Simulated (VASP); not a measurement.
# LiNbO3 (P-1) in VASP: single point with LDA

Aim: the single point of LiNbO3 with LDA.

All numbers are computed with VASP 6.6.1; they aren't measurements. Logs are shortened: lines on timing, memory, paths and dates and some standing lists are left out, and cuts for length are marked.

## 1. The cell of the first run

The typed cell holds 10 atoms: a = 5.406 Å, b = 5.396 Å, c = 5.401 Å, α = 56.47°, β = 56.81°, γ = 56.64°.

## 2. Single point, LDA (strain +0.0075 x Voigt [0, 0, 0, 0, 0, 1])

File INCAR:

```
PREC = Accurate
ENCUT = 520
EDIFF = 1E-7
ISMEAR = 0
SIGMA = 0.05
LREAL = False
LASPH = True
NELM = 100
ALGO = Normal
ISIF = 2
LWAVE = False
LCHARG = True
LELF = True
LVHAR = True
NBANDS = 45
```

File KPOINTS:

```
regular mesh
0
Gamma
  6 6 6
```

File POSCAR:

```
LiNbO3
1.0
    2.5675806698      1.4887984752      4.5184286557
   -2.5564867384      1.4695832224      4.5184286557
   -0.0110939314     -2.9583816974      4.5184286558
Li Nb O
2 2 6
Direct
    0.2500000000      0.2500000000      0.2500000000
    0.7500000000      0.7500000000      0.7500000000
    0.0000000000      0.0000000000      0.0000000000
    0.5000000000      0.5000000000      0.5000000000
    0.1254341576      0.3745658424      0.7500000000
    0.7500000000      0.1254341576      0.3745658424
    0.3745658424      0.7500000000      0.1254341576
    0.8745658424      0.6254341576      0.2500000000
    0.2500000000      0.8745658424      0.6254341576
    0.6254341576      0.2500000000      0.8745658424
```

Potentials or basis: VASP PAW LDA potentials, release 64 (Li_sv, Nb_sv, O).

On the command line:

```sh
$ cat potpaw_LDA.64/Li_sv/POTCAR potpaw_LDA.64/Nb_sv/POTCAR potpaw_LDA.64/O/POTCAR > POTCAR
$ mpirun -np 1 vasp_std > vasp.out
```

OUTCAR:

```text
PREC = Accurate
   ENCUT = 520
   EDIFF = 1E-7
   ISMEAR = 0
   LREAL = False
   LASPH = True
   NELM = 100
   ISIF = 2

 ion  position               nearest neighbor table
   1  0.250  0.250  0.250-   9 1.92   8 1.92  10 1.93
   2  0.750  0.750  0.750-   6 1.92   5 1.92   7 1.93
   3  0.000  0.000  0.000-   5 1.96   8 1.96   7 1.97  10 1.97   9 1.97   6 1.97
   4  0.500  0.500  0.500-   7 1.96  10 1.96   9 1.97   6 1.97   5 1.97   8 1.97
   5  0.125  0.375  0.750-   2 1.92   3 1.96   4 1.97
   6  0.750  0.125  0.375-   2 1.92   4 1.97   3 1.97
   7  0.375  0.750  0.125-   2 1.93   4 1.96   3 1.97
   8  0.875  0.625  0.250-   1 1.92   3 1.96   4 1.97
   9  0.250  0.875  0.625-   1 1.92   4 1.97   3 1.97
  10  0.625  0.250  0.875-   1 1.93   4 1.96   3 1.97

  LATTYP: Found a triclinic cell.
 ALAT       =     9.0125715809
 B/A-ratio  =     0.5667012463
 C/A-ratio  =     0.5998324221
 COS(alpha) =     0.0020588218
 COS(beta)  =     0.3303822970
 COS(gamma) =     0.8494343955

  Lattice vectors:

 A1 = (   5.1018795454,  -5.8975481422,  -4.5184286556)
 A2 = (   2.5453928070,  -4.4279649198,   0.0000000001)
 A3 = (  -2.5675806698,  -1.4887984752,  -4.5184286557)

Analysis of symmetry for initial positions (statically):
=====================================================================
 Subroutine PRICEL returns:
 Original cell was already a primitive cell.

 Routine SETGRP: Setting up the symmetry group for a
 triclinic supercell.

 Subroutine GETGRP returns: Found  2 space group operations
 (whereof  2 operations were pure point group operations)
 out of a pool of  2 trial point group operations.

The static configuration has the point symmetry S_2 .

Analysis of symmetry for dynamics (positions and initial velocities):
=====================================================================
 Subroutine PRICEL returns:
 Original cell was already a primitive cell.

 Routine SETGRP: Setting up the symmetry group for a
 triclinic supercell.

 Subroutine GETGRP returns: Found  2 space group operations
 (whereof  2 operations were pure point group operations)
 out of a pool of  2 trial point group operations.

The dynamic configuration has the point symmetry S_2 .

 Subroutine INISYM returns: Found  2 space group operations
 (whereof  2 operations are pure point group operations),
 and found     1 'primitive' translations

[... 110 lines left out ...]
   EDIFF  = 0.1E-06   stopping-criterion for ELM
   LREAL  =      F    real-space projection
   EDIFFG = 0.1E-05   stopping-criterion for IOM
   NSW    =      0    number of steps for IOM
   IBRION =     -1    ionic relax: 0-MD 1-quasi-New 2-CG
   NFREE  =      0    steps in history (QN), initial steepest desc. (CG)
   ISIF   =      2    stress and relaxation
   ISYM   =      2    0-nonsym 1-usesym 2-fastsym
   POTIM  = 0.5000    time-step for ionic-motion
   TEBEG  =    0.0;   TEEND  =   0.0 temperature during run
   PSTRESS=    0.0 pullay stress
   NELECT =      68.0000    total number of electrons
   NUPDOWN=      -1.0000    fix difference up-down
   EMIN   =  10.00;   EMAX   =-10.00  energy-range for DOS
   EFERMI =   0.00;   METHOD = LEGACY
   ISMEAR =     0;   SIGMA  =   0.05  broadening in eV -4-tet -1-fermi 0-gaus
   EFERMI_NEDOS =   21; number of points for ismear=-14 and -15
   IALGO  =     38    algorithm
   IMIX   =      4    mixing-type and parameters
     AMIX     =   0.40;   BMIX     =  1.00
     AMIX_MAG =   1.60;   BMIX_MAG =  1.00
  volume/ion in A,a.u.               =      10.27        69.33
  Fermi-wavevector in a.u.,A,eV,Ry     =   1.426693  2.696059 27.694026  2.035454
  Thomas-Fermi vector in A             =   2.546943
   LORBIT       =      0    0 simple, 1 ext, 2 COOP (PROOUT), +10 PAW based schemes
   GGA     = CA    functional components
   LHFCALC =     F    Hartree Fock is set to
   AEXX    =    0.0000 exact exchange contribution
   IVDW    =     0    specifies the selected vdW correction
   LEPSILON=     F    determine dielectric tensor
   LRPA    =     F    only Hartree local field effects (RPA)
 non-spin polarized calculation
 Gauss-broadening in eV      SIGMA  =   0.05
  energy-cutoff  :      520.00
  volume of cell :      102.74
 maximum number of plane-waves:      2794
   NGX = 21   NGY = 21   NGZ = 21

 number of electron      67.9999981 magnetization

 Free energy of the ion-electron system (eV)
  ---------------------------------------------------
  ext. energy  EPLUGINS =         0.00000000
  ---------------------------------------------------
  free energy    TOTEN  =       -87.35150625 eV

  energy without entropy =      -87.35150625  energy(sigma->0) =      -87.35150625

 E-fermi :   4.1884     XC(G=0): -11.5067

 val. band max:        3.7725042003   @ k =   0.0000  -0.1667   0.1667
 cond. band min:       6.3676347642   @ k =   0.5000   0.0000   0.5000
 fundamental gap:      2.5951305639
 Fermi energy:         4.1883524820

 k-point     1 :       0.0000    0.0000    0.0000
  band No.  band energies     occupation
      1     -50.1732      2.00000
      2     -50.1539      2.00000
      3     -37.7700      2.00000
      4     -37.7670      2.00000
      5     -26.6641      2.00000
      6     -26.6525      2.00000
[... 1141 lines left out ...]
     44      13.5283      0.00000
     45      14.0516      0.00000

 [... further k-points ...]
[... 5 lines left out ...]
  --------------------------------------------------------------------------------------
  -------------------------------------------------------------------------------------
  Total        0.1133165      0.1119900      0.0657116     -0.6064129     -0.0005239      0.1849483
  in kB        1.7671041      1.7464185      1.0247344     -9.4566512     -0.0081698      2.8841597
  external PRESSURE =       1.5127523 kB  Pullay stress =       0.0000000 kB

 VOLUME and BASIS-vectors are now :
 -----------------------------------------------------------------------------
  energy-cutoff  :      520.00
  volume of cell :      102.74
      direct lattice vectors                 reciprocal lattice vectors
     2.567580670  1.488798475  4.518428656     0.194737674  0.111943948  0.073771959
    -2.556486738  1.469583222  4.518428656    -0.195582743  0.113407650  0.073771959
    -0.011093931 -2.958381697  4.518428656     0.000845068 -0.225351598  0.073771959

 POSITION                                       TOTAL-FORCE (eV/Angst)
 -----------------------------------------------------------------------------------
      0.00000      0.00000      3.38882        -0.000398      0.018356      0.000001
      0.00000      0.00000     10.16646         0.000398     -0.018356     -0.000001
      0.00000      0.00000      0.00000         0.000000     -0.000000     -0.000000
      0.00000      0.00000      6.77764         0.000000     -0.000000     -0.000000
     -0.64383     -1.48158      5.64804        -0.003992      0.040936      0.028139
      1.60086      0.19283      5.64804         0.008018      0.025860     -0.013444
     -0.95703      1.28876      5.64804        -0.005467      0.032635     -0.014705
      0.64383      1.48158      7.90725         0.003992     -0.040936     -0.028139
     -1.60086     -0.19283      7.90725        -0.008018     -0.025860      0.013444
      0.95703     -1.28876      7.90725         0.005467     -0.032635      0.014705
 -----------------------------------------------------------------------------------
    total drift:                                0.000000      0.000000      0.000000

  FREE ENERGIE OF THE ION-ELECTRON SYSTEM (eV)
  ---------------------------------------------------
  free  energy   TOTEN  =       -87.3515062486 eV

  energy  without entropy=      -87.3515062486  energy(sigma->0) =      -87.35150625
```

OSZICAR:

```text
N       E                     dE             d eps       ncg     rms          rms(c)
DAV:   1     0.761676256569E+03    0.76168E+03   -0.36195E+04 10080   0.160E+03
DAV:   2    -0.321412969050E+02   -0.79382E+03   -0.76392E+03 13203   0.578E+02
DAV:   3    -0.100366885546E+03   -0.68226E+02   -0.67756E+02 16944   0.157E+02
DAV:   4    -0.105083653543E+03   -0.47168E+01   -0.47007E+01 18288   0.315E+01
DAV:   5    -0.105422293599E+03   -0.33864E+00   -0.33850E+00 15112   0.740E+00    0.270E+01
DAV:   6    -0.875405303156E+02    0.17882E+02   -0.79558E+01 15208   0.535E+01    0.905E+00
DAV:   7    -0.874495048348E+02    0.91025E-01   -0.77556E+00 17680   0.154E+01    0.551E+00
DAV:   8    -0.873491852060E+02    0.10032E+00   -0.64763E-01 15776   0.531E+00    0.153E+00
DAV:   9    -0.873507381420E+02   -0.15529E-02   -0.67081E-02 16784   0.181E+00    0.887E-01
DAV:  10    -0.873515738665E+02   -0.83572E-03   -0.16178E-02 15024   0.886E-01    0.849E-02
DAV:  11    -0.873514972824E+02    0.76584E-04   -0.12893E-03 15512   0.201E-01    0.420E-02
DAV:  12    -0.873515043364E+02   -0.70540E-05   -0.13362E-04 16560   0.915E-02    0.206E-02
DAV:  13    -0.873515070885E+02   -0.27520E-05   -0.10901E-05 15625   0.195E-02    0.842E-03
DAV:  14    -0.873515062130E+02    0.87550E-06   -0.41258E-06 14104   0.198E-02    0.228E-03
DAV:  15    -0.873515062486E+02   -0.35648E-07   -0.34945E-07 11734   0.342E-03
   1 F= -.87351506E+02 E0= -.87351506E+02  d E =-.410626E-33
```

stdout:

```text
POSCAR found type information on POSCAR LiNbO
 POSCAR found :  3 types and      10 ions
 scaLAPACK will be used
 LDA part: xc-table for (Slater(with rela. corr.)+CA(PZ))
 , standard interpolation
 POSCAR, INCAR and KPOINTS ok, starting setup
 FFT: planning ... GRIDC
 FFT: planning ... GRID_SOFT
 FFT: planning ... GRID
 WAVECAR not read
 entering main loop
```

Wall time 9 min (1 thread of Intel Xeon Platinum 8375C at 2.90GHz (Ice Lake), shared host); peak memory 0.48 GiB.

Results:

| Quantity | Value |
| --- | --- |
| Free energy | -87.3515 eV |
| Largest force | 0.050 eV/Å |
| Band gap on the k mesh | 2.60 eV (least direct gap 2.67 eV) |

Forces on the atoms (eV/Å):
```
Li   0.000  0.018  0.000
Li   0.000 -0.018  0.000
Nb   0.000  0.000  0.000
Nb   0.000  0.000  0.000
O   -0.004  0.041  0.028
O    0.008  0.026 -0.013
O   -0.005  0.033 -0.015
O    0.004 -0.041 -0.028
O   -0.008 -0.026  0.013
O    0.005 -0.033  0.015
```

Caveat: the cell differs from its parent crystal (strain +0.0075 x Voigt [0, 0, 0, 0, 0, 1]); the cutoff is under 1.25 times the usual one of these potentials, so pressure, stress and relaxed cells hold a basis-set (Pulay) error.
